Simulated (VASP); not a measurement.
# Re (P6_3/mmc) in VASP: settings compared

Re is run at these levels: PBE, r2SCAN, revPBE+D3(BJ); tasks: single point.

Program: VASP 6.6.1. These are calculated values, not measurements. Logs are shortened: lines on timing, memory, paths and dates and some standing lists are left out, and cuts for length are marked.

**1. The cell of the first run**

Symmetry: P6_3/mmc, No. 194, hexagonal system. The conventional cell has a = 2.765 Å, b = 2.765 Å, c = 4.474 Å, α = 90.00°, β = 90.00°, γ = 120.00°. Within 3.6 Å of Re (site symmetry -6m2) lie 12 Re at 2.75 to 2.77 Å.

**2. Single point, PBE**

The input, INCAR:

```
SYSTEM = Re
PREC = Accurate
ENCUT = 600
EDIFF = 1E-6
ISMEAR = 0
SIGMA = 0.1
LREAL = .False.
LASPH = .True.
NELM = 120
ALGO = Normal
ISIF = 2
LWAVE = .False.
LCHARG = .True.
GGA = PE
LELF = .True.
LVHAR = .True.
ISYM = 0
NBANDS = 14
GGA_COMPAT = .False.
```

The input, KPOINTS:

```
Automatic mesh
0
Gamma
  3 10 1
  0.5 0.5 0
```

The input, POSCAR:

```
Re
1.0
    2.7653363785      0.0000000000      0.0000000000
   -1.3826681893      2.3948515538      0.0000000000
    0.0000000000      0.0000000000      4.4735766300
Re
2
Direct
    0.3333333333      0.6666666667      0.2500000000
    0.6666666667      0.3333333333      0.7500000000
```

Potentials or basis: VASP PAW PBE potentials, release 64 (Re).

Launch:

```console
$ cat potpaw_PBE.64/Re/POTCAR > POTCAR
$ mpirun -np 1 vasp_std > vasp.out
```

OUTCAR:

```text
SYSTEM = Re
   PREC = Accurate
   ENCUT = 600
   EDIFF = 1E-6
   ISMEAR = 0
   LREAL = .False.
   LASPH = .True.
   NELM = 120
   ISIF = 2
   GGA = PE
   ISYM = 0

 ion  position               nearest neighbor table
   1  0.333  0.667  0.250-   2 2.75   2 2.75   2 2.75   2 2.75   2 2.75   2 2.75
   2  0.667  0.333  0.750-   1 2.75   1 2.75   1 2.75   1 2.75   1 2.75   1 2.75

IMPORTANT INFORMATION: All symmetrisations will be switched off!
NOSYMM: (Re-)initialisation of all symmetry stuff for point group C_1.

----------------------------------------------------------------------------------------

                                     Primitive cell

  volume of cell :      29.6266

  direct lattice vectors                    reciprocal lattice vectors
     2.765336378  0.000000000  0.000000000     0.361619660  0.208781208  0.000000000
    -1.382668189  2.394851554  0.000000000     0.000000000  0.417562416  0.000000000
     0.000000000  0.000000000  4.473576630     0.000000000  0.000000000  0.223534787

  length of vectors
     2.765336378  2.765336379  4.473576630     0.417562416  0.417562416  0.223534787

  position of ions in fractional coordinates (direct lattice)
     0.333333333  0.666666667  0.250000000
     0.666666667  0.333333333  0.750000000

  ion indices of the primitive-cell ions
   primitive index   ion index
                 1           1
                 2           2

----------------------------------------------------------------------------------------

 KPOINTS: Automatic mesh

Automatic generation of k-mesh.
 Grid dimensions read from file:
 generate k-points for:    3   10    1

 Generating k-lattice:

  Cartesian coordinates                     Fractional coordinates (reciprocal lattice)
     0.120539887  0.069593736  0.000000000     0.333333333 -0.000000000  0.000000000
     0.000000000  0.041756242  0.000000000     0.000000000  0.100000000  0.000000000
     0.000000000  0.000000000  0.223534787     0.000000000  0.000000000  1.000000000

  Length of vectors
     0.139187472  0.041756242  0.223534787

  Shift w.r.t. Gamma in fractional coordinates (k-lattice)
     0.500000000  0.500000000  0.000000000

 -----------------------------------------------------------------------------
|                                                                             |
|           W    W    AA    RRRRR   N    N  II  N    N   GGGG   !!!           |
|           W    W   A  A   R    R  NN   N  II  NN   N  G    G  !!!           |
|           W    W  A    A  R    R  N N  N  II  N N  N  G       !!!           |
|           W WW W  AAAAAA  RRRRR   N  N N  II  N  N N  G  GGG   !            |
|           WW  WW  A    A  R   R   N   NN  II  N   NN  G    G                |
|           W    W  A    A  R    R  N    N  II  N    N   GGGG   !!!           |
|                                                                             |
|     Your reciprocal lattice and k-lattice belong to different lattice       |
|     classes:                                                                |
|                                                                             |
|        The reciprocal lattice is hexagonal,                                 |
|        whereas your k-lattice is simple monoclinic.                         |
|                                                                             |
|     Results are often still useful ...                                      |
|                                                                             |
 -----------------------------------------------------------------------------

 WARNING: IBZKPT: internal override: KBLOWUP is changed to .FALSE.
      ... skipping the blow-up phase ...

 Subroutine IBZKPT returns following result:
 ===========================================

 Found     15 irreducible k-points:

 Following reciprocal coordinates:
            Coordinates               Weight
  0.166667  0.050000  0.000000      2.000000
  0.500000  0.050000  0.000000      2.000000
 -0.166667  0.050000  0.000000      2.000000
  0.166667  0.150000  0.000000      2.000000
  0.500000  0.150000  0.000000      2.000000
 -0.166667  0.150000  0.000000      2.000000
  0.166667  0.250000  0.000000      2.000000
  0.500000  0.250000  0.000000      2.000000
 -0.166667  0.250000  0.000000      2.000000
  0.166667  0.350000  0.000000      2.000000
  0.500000  0.350000  0.000000      2.000000
 -0.166667  0.350000  0.000000      2.000000
  0.166667  0.450000  0.000000      2.000000
  0.500000  0.450000  0.000000      2.000000
 -0.166667  0.450000  0.000000      2.000000
   k-points           NKPTS =     15   k-points in BZ     NKDIM =     15   number of bands    NBANDS=     14
   number of dos      NEDOS =    301   number of ions     NIONS =      2
   total plane-waves  NPLWV =  20736
   dimension x,y,z NGX =    24 NGY =   24 NGZ =   36
   dimension x,y,z NGXF=    48 NGYF=   48 NGZF=   72
   ions per type =               2
   NGX,Y,Z   is equivalent  to a cutoff of  14.43, 14.43, 13.38 a.u.
   NGXF,Y,Z  is equivalent  to a cutoff of  28.86, 28.86, 26.76 a.u.
 SYSTEM =  Re
   PREC   = accura    normal or accurate (medium, high low for compatibility)
   ISTART =      0    job   : 0-new  1-cont  2-samecut
   ICHARG =      2    charge: 1-file 2-atom 10-const
   ISPIN  =      1    spin polarized calculation?
   LNONCOLLINEAR =      F non collinear calculations
   LSORBIT =      F    spin-orbit coupling
   LASPH  =      T    aspherical Exc in radial PAW
   ENCUT  =  600.0 eV  44.10 Ry    6.64 a.u.   5.52  5.52  8.93*2*pi/ulx,y,z
   NELM   =    120;   NELMIN=  2; NELMDL= -5     # of ELM steps
   EDIFF  = 0.1E-05   stopping-criterion for ELM
   LREAL  =      F    real-space projection
   EDIFFG = 0.1E-04   stopping-criterion for IOM
   NSW    =      0    number of steps for IOM
   IBRION =     -1    ionic relax: 0-MD 1-quasi-New 2-CG
   NFREE  =      0    steps in history (QN), initial steepest desc. (CG)
   ISIF   =      2    stress and relaxation
   ISYM   =      0    0-nonsym 1-usesym 2-fastsym
   POTIM  = 0.5000    time-step for ionic-motion
   TEBEG  =    0.0;   TEEND  =   0.0 temperature during run
   PSTRESS=    0.0 pullay stress
   NELECT =      14.0000    total number of electrons
   NUPDOWN=      -1.0000    fix difference up-down
   EMIN   =  10.00;   EMAX   =-10.00  energy-range for DOS
   EFERMI =   0.00;   METHOD = LEGACY
   ISMEAR =     0;   SIGMA  =   0.10  broadening in eV -4-tet -1-fermi 0-gaus
   EFERMI_NEDOS =   21; number of points for ismear=-14 and -15
   IALGO  =     38    algorithm
   IMIX   =      4    mixing-type and parameters
     AMIX     =   0.40;   BMIX     =  1.00
     AMIX_MAG =   1.60;   BMIX_MAG =  1.00
  volume/ion in A,a.u.               =      14.81        99.96
  Fermi-wavevector in a.u.,A,eV,Ry     =   1.275138  2.409661 22.122743  1.625976
  Thomas-Fermi vector in A             =   2.407867
   LORBIT       =      0    0 simple, 1 ext, 2 COOP (PROOUT), +10 PAW based schemes
   GGA     = PE    functional components
   LHFCALC =     F    Hartree Fock is set to
   AEXX    =    0.0000 exact exchange contribution
   IVDW    =     0    specifies the selected vdW correction
   LEPSILON=     F    determine dielectric tensor
   LRPA    =     F    only Hartree local field effects (RPA)
 non-spin polarized calculation
 Gauss-broadening in eV      SIGMA  =   0.10
  energy-cutoff  :      600.00
  volume of cell :       29.63
 maximum number of plane-waves:      1009
 NGX is ok and might be reduce to    24

 number of electron      14.0000000 magnetization

 Free energy of the ion-electron system (eV)
  ---------------------------------------------------
  ext. energy  EPLUGINS =         0.00000000
  ---------------------------------------------------
  free energy    TOTEN  =       -24.69789662 eV

  energy without entropy =      -24.68580273  energy(sigma->0) =      -24.69184967

 E-fermi :   7.5636     XC(G=0): -13.6831

 val. band max:        7.4322756732   @ k =  -0.1667   0.3500   0.0000
 cond. band min:       7.5683871055   @ k =   0.1667   0.1500   0.0000
 fundamental gap:      0.1361114324
 Fermi energy:         7.5635695283

 k-point     1 :       0.1667    0.0500    0.0000
  band No.  band energies     occupation
      1      -0.5704      2.00000
      2       2.3623      2.00000
      3       4.7878      2.00000
      4       5.4355      2.00000
      5       6.1646      2.00000
      6       7.0025      2.00000
      7       7.5833      0.78024
      8       7.6385      0.28931
      9       7.7109      0.03717
     10       8.3996      0.00000
     11      11.7344      0.00000
     12      15.1199      0.00000
     13      17.5016      0.00000
     14      24.0908      0.00000

 k-point     2 :       0.5000    0.0500    0.0000
  band No.  band energies     occupation
      1       1.9060      2.00000
      2       2.0325      2.00000
      3       2.7211      2.00000
      4       5.9663      2.00000
      5       6.0033      2.00000
      6       6.4907      2.00000
      7       7.2458      1.99999
      8      11.6432      0.00000
      9      11.9216      0.00000
     10      12.1540      0.00000
     11      13.5375      0.00000
     12      15.3217      0.00000
     13      17.8441      0.00000
     14      19.6874      0.00000
[... 190 lines left out ...]
      1       1.9130      2.00000
      2       2.0381      2.00000
      3       2.7112      2.00000
      4       5.9757      2.00000
      5       5.9951      2.00000
      6       6.4863      2.00000
      7       7.2506      1.99999
      8      11.6430      0.00000
      9      11.9213      0.00000
     10      12.1644      0.00000
     11      13.5321      0.00000
     12      15.3173      0.00000
     13      17.8393      0.00000
     14      19.6864      0.00000

 k-point    15 :      -0.1667    0.4500    0.0000
  band No.  band energies     occupation
      1       2.2816      2.00000
      2       3.0268      2.00000
      3       3.1854      2.00000
      4       4.4980      2.00000
      5       5.6616      2.00000
      6       6.6839      2.00000
      7       6.8412      2.00000
      8       9.3893      0.00000
      9      11.1023      0.00000
     10      11.7255      0.00000
     11      12.5049      0.00000
     12      17.2723      0.00000
     13      18.3757      0.00000
     14      19.5791      0.00000

------------------------ aborting loop because EDIFF is reached ----------------------------------------

  FORCE on cell =-STRESS in cart. coord.  units (eV):
  Direction    XX          YY          ZZ          XY          YZ          ZX
  --------------------------------------------------------------------------------------
  -------------------------------------------------------------------------------------
  Total        1.4694070      0.9140545      0.1977111      0.1142810      0.0000193     -0.0000095
  in kB       79.4641487     49.4312060     10.6920305      6.1802093      0.0010418     -0.0005146
  external PRESSURE =      46.5291284 kB  Pullay stress =       0.0000000 kB

 VOLUME and BASIS-vectors are now :
 -----------------------------------------------------------------------------
  energy-cutoff  :      600.00
  volume of cell :       29.63
      direct lattice vectors                 reciprocal lattice vectors
     2.765336378  0.000000000  0.000000000     0.361619660  0.208781208  0.000000000
    -1.382668189  2.394851554  0.000000000     0.000000000  0.417562416  0.000000000
     0.000000000  0.000000000  4.473576630     0.000000000  0.000000000  0.223534787

 POSITION                                       TOTAL-FORCE (eV/Angst)
 -----------------------------------------------------------------------------------
     -0.00000      1.59657      1.11839        -0.226701      0.382079     -0.000013
      1.38267      0.79828      3.35518         0.226701     -0.382079      0.000013
 -----------------------------------------------------------------------------------
    total drift:                               -0.000170     -0.000050      0.000027

  FREE ENERGIE OF THE ION-ELECTRON SYSTEM (eV)
  ---------------------------------------------------
  free  energy   TOTEN  =       -24.6978966176 eV

  energy  without entropy=      -24.6858027288  energy(sigma->0) =      -24.69184967
```

Wall time 11 s (1 thread of Intel Xeon Platinum 8259CL at 2.50GHz (Skylake/Cascade Lake), shared host); peak memory 0.15 GiB.

Results:

```
Free energy            : -24.6979 eV
Pressure               : 4.7 GPa
Largest force          : 0.444 eV/Å
Band gap on the k mesh : zero (bands 7 and 8 overlap by 0.38 eV)
```

Forces on the atoms (eV/Å):
```
Re  -0.227  0.382  0.000
Re   0.227 -0.382  0.000
```

Levels at points of the mesh, in eV from the Fermi level:
```
           k point  band 3  band 4  band 5  band 6  band 7  band 8  band 9  band 10  band 11  band 12
(0.17, 0.05, 0.00)   -2.78   -2.13   -1.40   -0.56    0.02    0.07    0.15     0.84     4.17     7.56
```

Caveat: the k points lie up to 1.40 Å⁻¹ apart, too coarse for converged energies, forces and pressures; spin-orbit coupling is left out, which moves the levels of the heavy elements.

**3. Single point, r2SCAN**

POSCAR is that of step 2.

The input, INCAR.step1:

```
SYSTEM = Re
ALGO     = Normal         ! electronic algorithm
EDIFF    = 1E-5           ! SCF threshold, eV
ENCUT    = 660            ! plane-wave cutoff, eV
GGA      = PE             ! functional
GGA_COMPAT= .FALSE.      
ISMEAR   = 0              ! smearing method
ISYM     = 0            
LASPH    = .TRUE.         ! aspherical terms in the spheres
LCHARG   = .FALSE.        ! write CHGCAR
LREAL    = .FALSE.        ! projectors in reciprocal space
LWAVE    = .TRUE.         ! write WAVECAR
NBANDS   = 14             ! bands
NELM     = 120            ! most SCF steps
PREC     = Accurate       ! precision mode
SIGMA    = 0.1            ! smearing width, eV
```

The input, INCAR.step2:

```
SYSTEM = Re
ALGO     = Normal         ! electronic algorithm
EDIFF    = 1E-6           ! SCF threshold, eV
ENCUT    = 660            ! plane-wave cutoff, eV
GGA_COMPAT= .FALSE.      
ISIF     = 2              ! what is computed and relaxed
ISMEAR   = 0              ! smearing method
ISTART   = 1            
ISYM     = 0            
LASPH    = .TRUE.         ! aspherical terms in the spheres
LCHARG   = .FALSE.        ! write CHGCAR
LMIXTAU  = .TRUE.       
LREAL    = .FALSE.        ! projectors in reciprocal space
LWAVE    = .FALSE.        ! write WAVECAR
METAGGA  = R2SCAN         ! meta-GGA
NBANDS   = 14             ! bands
NELM     = 120            ! most SCF steps
PREC     = Accurate       ! precision mode
SIGMA    = 0.1            ! smearing width, eV
```

The input, KPOINTS:

```
Automatic mesh
0
Gamma
  3 3 1
  0.6 0.21 0.99
```

Potentials or basis: VASP PAW PBE potentials, release 64 (Re).

Launch:

```console
$ cat potpaw_PBE.64/Re/POTCAR > POTCAR
$ cp INCAR.step1 INCAR
$ mpirun -np 1 vasp_std > vasp.out
$ cp INCAR.step2 INCAR
$ mpirun -np 1 vasp_std > vasp.out
```

Wall time 3.2 min (1 thread of Intel Xeon Platinum 8259CL at 2.50GHz (Skylake/Cascade Lake), shared host); peak memory 0.21 GiB.

The run converged. Its results:

* Free energy: -104.8164 eV
* Pressure: -0.8 GPa
* Band gap on the k mesh: zero (filled and empty bands overlap)

Stress tensor (GPa, compression positive):
```
 2.13  0.00  0.00
 0.00  2.13  0.00
 0.00  0.00 -6.55
```

Levels at points of the mesh, in eV from the Fermi level:
```
             k point  band 4  band 5  band 6  band 7  band 8  band 9  band 10  band 11
(-0.13, 0.07, -0.01)   -0.90   -0.83   -0.72   -0.53   -0.02    0.03     0.55     4.07
```

Caveat: the k points lie up to 1.40 Å⁻¹ apart, too coarse for converged energies, forces and pressures; the PAW data sets were made with another functional, which shifts forces and pressure a little; spin-orbit coupling is left out, which moves the levels of the heavy elements.

[end of part 1 of 2]

The gap in the log of VASP goes by the Fermi energy; the results here count the filled bands.